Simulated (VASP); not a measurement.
Write the native input for VASP 6.6.1 that does the following.

| Item | Value |
| --- | --- |
| Task | single point |
| Functional | PBE |
| Potentials or basis | VASP PAW PBE potentials, release 64 (As) |
| Cutoff | 520 eV |
| k mesh | 9 × 9 × 1 |
| Occupations | gaussian, width 0.02 eV |
| Spin | no spin polarisation |
| Dipole correction | yes |
| Further INCAR settings | ALGO = Normal; EDIFF = 1e-06; NBANDS = 12 |

The structure of As lies in POSCAR:

```
As
1.0
    3.7860000000      0.0000000000      0.0000000000
   -1.8930000000      3.2787721787      0.0000000000
    0.0000000000      0.0000000000     28.0000000000
As
2
Direct
    0.3333333333      0.6666666667      0.5319285714
    0.6666666667      0.3333333333      0.4680714286
```

One way to write it, as run:

INCAR

```
SYSTEM = As
ALGO = Normal
DIPOL = 0.5 0.5 0.500
EDIFF = 1E-6
ENCUT = 520
GGA = PE
IDIPOL = 3
ISIF = 2
ISMEAR = 0
LASPH = .TRUE.
LCHARG = .FALSE.
LDIPOL = .TRUE.
LREAL = .FALSE.
LWAVE = .FALSE.
NBANDS = 12
NELM = 60
PREC = Accurate
SIGMA = 0.02
```

KPOINTS

```
k-points
0
G
  9 9 1
  0 0 0
```

Potentials or basis: VASP PAW PBE potentials, release 64 (As).

The run is started by

```sh
$ cat potpaw_PBE.64/As/POTCAR > POTCAR
$ mpirun -np 1 vasp_std > vasp.out
```

Results of the run:

```yaml
Largest_force: 3.591 eV/Å
Band_gap_on_the_k_mesh: 0.37 eV, indirect (least direct gap 1.01 eV)
```

Run time: 2.7 min on 1 thread of AMD EPYC 7R13 (shared host), peak memory 0.34 GiB.
